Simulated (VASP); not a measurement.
# Zr2N (P4/mmm) in VASP: single point with PBE

Aim: the single point of Zr2N with PBE.

All numbers are computed with VASP 6.6.1; they aren't measurements. Logs are shortened: lines on timing, memory, paths and dates and some standing lists are left out, and cuts for length are marked.

## 1. The cell of the first run

Symmetry: P4/mmm, No. 123, tetragonal system. The conventional cell has a = 3.267 Å, b = 3.267 Å, c = 4.504 Å, α = 90.00°, β = 90.00°, γ = 90.00°. Within 3.0 Å of Zr (site symmetry 4/mmm) lie 2 N at 2.25 Å. Within 3.1 Å of Zr (site symmetry 4/mmm) lie 4 N at 2.31 Å. Within 3.0 Å of N (site symmetry 4/mmm) lie 6 Zr at 2.25 to 2.31 Å.

## 2. Single point, PBE

POSCAR reads:

```
Zr2N
1.0
    3.2673017000      0.0000000000      0.0000000000
    0.0000000000      3.2673017000      0.0000000000
    0.0000000000      0.0000000000      4.5042576000
Zr N
2 1
Direct
    0.5000000000      0.5000000000      0.0000000000
    0.0000000000      0.0000000000      0.5000000000
    0.5000000000      0.5000000000      0.5000000000
```

INCAR.step1 reads:

```
SYSTEM = Zr2N
PREC = Accurate
ENCUT = 520
EDIFF = 1E-6
ISMEAR = 0
SIGMA = 0.1
LREAL = .False.
LASPH = .True.
NELM = 120
ALGO = Normal
ISIF = 2
LWAVE = .False.
LCHARG = .True.
LMAXMIX = 4
GGA = PE
NBANDS = 22
GGA_COMPAT = .False.
NEDOS = 2001
LORBIT = 11
```

KPOINTS.step1 reads:

```
regular mesh
0
Gamma
  14 14 10
  0 0 0
```

INCAR.step2 reads:

```
SYSTEM = Zr2N
PREC = Accurate
ENCUT = 520
EDIFF = 1E-6
ISMEAR = -5
SIGMA = 0.1
LREAL = .False.
LASPH = .True.
NELM = 120
ALGO = Normal
ISIF = 2
LWAVE = .False.
LCHARG = .False.
LMAXMIX = 4
GGA = PE
LORBIT = 11
NBANDS = 22
NEDOS = 2001
ICHARG = 11
GGA_COMPAT = .False.
```

KPOINTS.step2 reads:

```
regular mesh
0
Gamma
  21 21 15
  0 0 0
```

Potentials or basis: VASP PAW PBE potentials, release 64 (Zr_sv, N).

Launch:

```console
$ cat potpaw_PBE.64/Zr_sv/POTCAR potpaw_PBE.64/N/POTCAR > POTCAR
$ cp INCAR.step1 INCAR
$ cp KPOINTS.step1 KPOINTS
$ mpirun -np 1 vasp_std > vasp.out
$ cp INCAR.step2 INCAR
$ cp KPOINTS.step2 KPOINTS
$ mpirun -np 1 vasp_std > vasp.out
```

OUTCAR:

```text
SYSTEM = Zr2N
   PREC = Accurate
   ENCUT = 520
   EDIFF = 1E-6
   ISMEAR = -5
   LREAL = .False.
   LASPH = .True.
   NELM = 120
   ISIF = 2
   GGA = PE
   LORBIT = 11
   ICHARG = 11

 ion  position               nearest neighbor table
   1  0.500  0.500  0.000-   3 2.25   3 2.25   2 3.23   2 3.23   2 3.23   2 3.23   2 3.23   2 3.23
                             2 3.23   2 3.23
   2  0.000  0.000  0.500-   3 2.31   3 2.31   3 2.31   3 2.31   1 3.23   1 3.23   1 3.23   1 3.23
                             1 3.23   1 3.23   1 3.23   1 3.23
   3  0.500  0.500  0.500-   1 2.25   1 2.25   2 2.31   2 2.31   2 2.31   2 2.31

  LATTYP: Found a simple tetragonal cell.
 ALAT       =     3.2673017000
 C/A-ratio  =     1.3785863730

  Lattice vectors:

 A1 = (   3.2673017000,   0.0000000000,   0.0000000000)
 A2 = (   0.0000000000,   3.2673017000,   0.0000000000)
 A3 = (   0.0000000000,   0.0000000000,   4.5042576000)

Analysis of symmetry for initial positions (statically):
=====================================================================
 Subroutine PRICEL returns:
 Original cell was already a primitive cell.

 Routine SETGRP: Setting up the symmetry group for a
 simple tetragonal supercell.

 Subroutine GETGRP returns: Found 16 space group operations
 (whereof 16 operations were pure point group operations)
 out of a pool of 16 trial point group operations.

The static configuration has the point symmetry D_4h.

Analysis of symmetry for dynamics (positions and initial velocities):
=====================================================================
 Subroutine PRICEL returns:
 Original cell was already a primitive cell.

 Routine SETGRP: Setting up the symmetry group for a
 simple tetragonal supercell.

 Subroutine GETGRP returns: Found 16 space group operations
 (whereof 16 operations were pure point group operations)
 out of a pool of 16 trial point group operations.

The dynamic configuration has the point symmetry D_4h.

 Subroutine INISYM returns: Found 16 space group operations
 (whereof 16 operations are pure point group operations),
 and found     1 'primitive' translations

----------------------------------------------------------------------------------------

                                     Primitive cell

  volume of cell :      48.0841

  direct lattice vectors                    reciprocal lattice vectors
     3.267301700  0.000000000  0.000000000     0.306062951  0.000000000  0.000000000
     0.000000000  3.267301700  0.000000000     0.000000000  0.306062951  0.000000000
     0.000000000  0.000000000  4.504257600     0.000000000  0.000000000  0.222012169

  length of vectors
     3.267301700  3.267301700  4.504257600     0.306062951  0.306062951  0.222012169

  position of ions in fractional coordinates (direct lattice)
     0.500000000  0.500000000  0.000000000
     0.000000000  0.000000000  0.500000000
     0.500000000  0.500000000  0.500000000

  ion indices of the primitive-cell ions
   primitive index   ion index
                 1           1
                 2           2
                 3           3

----------------------------------------------------------------------------------------

 KPOINTS: regular mesh

Automatic generation of k-mesh.
 Grid dimensions read from file:
 generate k-points for:   21   21   15

 Generating k-lattice:

  Cartesian coordinates                     Fractional coordinates (reciprocal lattice)
     0.014574426  0.000000000  0.000000000     0.047619048  0.000000000  0.000000000
     0.000000000  0.014574426  0.000000000     0.000000000  0.047619048  0.000000000
     0.000000000  0.000000000  0.014800811     0.000000000  0.000000000  0.066666667

  Length of vectors
     0.014574426  0.014574426  0.014800811

  Shift w.r.t. Gamma in fractional coordinates (k-lattice)
     0.000000000  0.000000000  0.000000000

 TETIRR: Found   9886 inequivalent tetrahedra from    39690

 Subroutine IBZKPT returns following result:
 ===========================================

 Found    528 irreducible k-points:

 Following reciprocal coordinates:
            Coordinates               Weight
  0.000000  0.000000  0.000000      1.000000
  0.047619  0.000000  0.000000      4.000000
  0.095238  0.000000  0.000000      4.000000
  0.142857  0.000000  0.000000      4.000000
  0.190476  0.000000  0.000000      4.000000
  0.238095  0.000000  0.000000      4.000000
[... 16 lines left out ...]
  0.142857  0.095238  0.000000      8.000000
  0.190476  0.095238  0.000000      8.000000
 [... further k-points ...]
   k-points           NKPTS =    528   k-points in BZ     NKDIM =    528   number of bands    NBANDS=     22
   number of dos      NEDOS =   2001   number of ions     NIONS =      3
   total plane-waves  NPLWV =  20736
   dimension x,y,z NGX =    24 NGY =   24 NGZ =   36
   dimension x,y,z NGXF=    48 NGYF=   48 NGZF=   72
   ions per type =               2   1
   NGX,Y,Z   is equivalent  to a cutoff of  12.21, 12.21, 13.29 a.u.
   NGXF,Y,Z  is equivalent  to a cutoff of  24.42, 24.42, 26.57 a.u.
 SYSTEM =  Zr2N
   PREC   = accura    normal or accurate (medium, high low for compatibility)
   ISTART =      0    job   : 0-new  1-cont  2-samecut
   ICHARG =     11    charge: 1-file 2-atom 10-const
   ISPIN  =      1    spin polarized calculation?
   LNONCOLLINEAR =      F non collinear calculations
   LSORBIT =      F    spin-orbit coupling
   LASPH  =      T    aspherical Exc in radial PAW
   ENCUT  =  520.0 eV  38.22 Ry    6.18 a.u.   6.08  6.08  8.37*2*pi/ulx,y,z
   NELM   =    120;   NELMIN=  2; NELMDL=  0     # of ELM steps
   EDIFF  = 0.1E-05   stopping-criterion for ELM
   LREAL  =      F    real-space projection
[... 7 lines left out ...]
   TEBEG  =    0.0;   TEEND  =   0.0 temperature during run
   PSTRESS=    0.0 pullay stress
   NELECT =      29.0000    total number of electrons
   NUPDOWN=      -1.0000    fix difference up-down
   EMIN   =  10.00;   EMAX   =-10.00  energy-range for DOS
   EFERMI =   0.00;   METHOD = LEGACY
   ISMEAR =    -5;   SIGMA  =   0.10  broadening in eV -4-tet -1-fermi 0-gaus
   EFERMI_NEDOS =   21; number of points for ismear=-14 and -15
   IALGO  =     38    algorithm
   IMIX   =      4    mixing-type and parameters
     AMIX     =   0.40;   BMIX     =  1.00
     AMIX_MAG =   1.60;   BMIX_MAG =  1.00
  volume/ion in A,a.u.               =      16.03       108.16
  Fermi-wavevector in a.u.,A,eV,Ry     =   1.383164  2.613800 26.029877  1.913142
  Thomas-Fermi vector in A             =   2.507787
   LORBIT       =     11    0 simple, 1 ext, 2 COOP (PROOUT), +10 PAW based schemes
   GGA     = PE    functional components
   LHFCALC =     F    Hartree Fock is set to
   AEXX    =    0.0000 exact exchange contribution
   IVDW    =     0    specifies the selected vdW correction
   LEPSILON=     F    determine dielectric tensor
   LRPA    =     F    only Hartree local field effects (RPA)
 non-spin polarized calculation
 Fermi weights with tetrahedron method with Bloechl corrections
  energy-cutoff  :      520.00
  volume of cell :       48.08
 maximum number of plane-waves:      1316

 number of electron      29.0000001 magnetization

 Free energy of the ion-electron system (eV)
  ---------------------------------------------------
  ext. energy  EPLUGINS =         0.00000000
  ---------------------------------------------------
  free energy    TOTEN  =       -28.91960221 eV

  energy without entropy =      -28.91960221  energy(sigma->0) =      -28.91960221

 E-fermi :   9.8717     XC(G=0): -11.7329

 val. band max:        9.8957163406   @ k =   0.3333   0.0476   0.4667
 cond. band min:       9.8381208641   @ k =   0.1905   0.0000   0.4667
 fundamental gap:     -0.0575954765
 Fermi energy:         9.8717124684

 k-point     1 :       0.0000    0.0000    0.0000
  band No.  band energies     occupation
      1     -39.0065      2.00000
      2     -38.5914      2.00000
      3     -17.3411      2.00000
      4     -16.9654      2.00000
      5     -16.9654      2.00000
      6     -16.4490      2.00000
[... 14 lines left out ...]
     21      14.8946      0.00000
     22      15.2944      0.00000

 k-point     2 :       0.0476    0.0000    0.0000
  band No.  band energies     occupation
      1     -39.0051      2.00000
      2     -38.5910      2.00000
      3     -17.3356      2.00000
      4     -16.9778      2.00000
      5     -16.9627      2.00000
      6     -16.4529      2.00000
[... 14 lines left out ...]
     21      14.8663      0.00000
     22      14.9391      0.00000

 k-point     3 :       0.0952    0.0000    0.0000
  band No.  band energies     occupation
      1     -39.0011      2.00000
      2     -38.5899      2.00000
      3     -17.3190      2.00000
      4     -17.0138      2.00000
      5     -16.9546      2.00000
      6     -16.4645      2.00000
[... 14 lines left out ...]
     21      14.5399      0.00000
     22      15.0708      0.00000
[... 476 lines left out ...]
 k-point    23 :       0.1429    0.0952    0.0000
  band No.  band energies     occupation
      1     -38.9896      2.00000
      2     -38.5864      2.00000
      3     -17.2716      2.00000
      4     -17.0611      2.00000
      5     -16.9909      2.00000
      6     -16.4970      2.00000
[... 14 lines left out ...]
     21      14.5649      0.00000
     22      15.2534      0.00000

 k-point    24 :       0.1905    0.0952    0.0000
  band No.  band energies     occupation
      1     -38.9817      2.00000
      2     -38.5841      2.00000
      3     -17.2364      2.00000
      4     -17.1322      2.00000
      5     -16.9766      2.00000
      6     -16.5533      2.00000
[... 14 lines left out ...]
     21      14.7469      0.00000
     22      15.1024      0.00000

 [... further k-points ...]

------------------------ aborting loop because EDIFF is reached ----------------------------------------

  FORCE on cell =-STRESS in cart. coord.  units (eV):
  Direction    XX          YY          ZZ          XY          YZ          ZX
  --------------------------------------------------------------------------------------
  -------------------------------------------------------------------------------------
  Total        0.0395360      0.0395360      0.0045421      0.0000000     -0.0000000      0.0000000
  in kB        1.3173526      1.3173526      0.1513440      0.0000000     -0.0000000      0.0000000
  external PRESSURE =       0.9286830 kB  Pullay stress =       0.0000000 kB

 VOLUME and BASIS-vectors are now :
 -----------------------------------------------------------------------------
  energy-cutoff  :      520.00
  volume of cell :       48.08
      direct lattice vectors                 reciprocal lattice vectors
     3.267301700  0.000000000  0.000000000     0.306062951  0.000000000  0.000000000
     0.000000000  3.267301700  0.000000000     0.000000000  0.306062951  0.000000000
     0.000000000  0.000000000  4.504257600     0.000000000  0.000000000  0.222012169

 POSITION                                       TOTAL-FORCE (eV/Angst)
 -----------------------------------------------------------------------------------
      1.63365      1.63365      0.00000         0.000000      0.000000      0.000000
      0.00000      0.00000      2.25213         0.000000      0.000000      0.000000
      1.63365      1.63365      2.25213         0.000000      0.000000      0.000000
 -----------------------------------------------------------------------------------
    total drift:                                0.000000     -0.000000     -0.000000

  FREE ENERGIE OF THE ION-ELECTRON SYSTEM (eV)
  ---------------------------------------------------
  free  energy   TOTEN  =       -28.9196022064 eV

  energy  without entropy=      -28.9196022064  energy(sigma->0) =      -28.91960221

 total charge

# of ion       s       p       d       tot
------------------------------------------
    1        2.197   5.998   1.647   9.843
    2        2.170   6.003   1.642   9.816
    3        1.247   2.461   0.000   3.708
--------------------------------------------------
tot          5.614  14.463   3.290  23.367
```

Run time: 7.9 min. Hardware: 1 thread of Intel Xeon 8259CL, shared host; peak memory 0.57 GiB.

Results:

| Property | Result |
| --- | --- |
| Valence electrons inside the program's atomic spheres | Zr 9.84, 9.82; N 3.71 |

Levels at points of the mesh, in eV from the Fermi level:
```csv
k point,band 11,band 12,band 13,band 14,band 15,band 16,band 17,band 18
"(0.00, 0.00, 0.00)",-2.94,-2.47,-2.33,-2.33,0.61,0.61,0.90,2.51
```

Caveat: tetrahedron occupations give inexact forces and stress in metals.
